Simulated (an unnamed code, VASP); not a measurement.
## SnTe: VASP beside the unnamed code

```
Sn Te
1.0
     0.00000    3.20617    3.20617
     3.20617    0.00000    3.20617
     3.20617    3.20617    0.00000
Sn Te
1 1
Direct
  0.00287 0.99713 0.99713
  0.49733 0.50267 0.50267
```

Change from the starting cell: mode 1 frozen in at -0.018 Å, equal normal strain along x, y and z +0.0000.

Alike in both runs: task single point; functional PBE; k mesh 10 × 10 × 10; occupations gaussian, width 0.03 eV; no spin polarisation.

|  | VASP | unnamed code |
| --- | --- | --- |
| version | VASP 6.6.1 | unnamed code |
| potentials or method | VASP PAW PBE potentials, release 64 (Sn_d, Te) | scalar-relativistic, plane waves, PAW |
| plane-wave cutoff (eV) | 520 | 420 |
| valence electrons in the cell | 20 | 30 |

|  | VASP | unnamed code | unnamed code less VASP |
| --- | --- | --- | --- |
| gap on the k mesh at the Fermi level (eV) | 0.10 | 0.10 | -0.001 |
| least direct gap on the mesh (eV) | 0.10 | 0.10 | -0.001 |
| pressure (GPa) | 0.0 | 0.0 | +0.02 |
| rms of the force components (eV/Å) | 0.007 | 0.008 | +0.0006 |

Atom by atom the forces differ by 0.001 eV/Å (rms over components). VASP's potentials hold 20 valence electrons a cell and the unnamed code's 30, so a difference there can come from the potentials and not from the codes.

Spin-orbit coupling is off throughout.

Cost of the runs:

- unnamed code: 13 s of wall time on 1 thread of an Arm Neoverse V1, started by `dft run input.yaml --threads 1 --pin off --max-ram 2048MiB --backend cpu --events-out ev --progress --plain --runs-dir out`.

Each run was timed once on a shared host, so it is rough. A run may also have computed things that aren't shown. The unnamed code was a development build. These times show the scale of the cost.
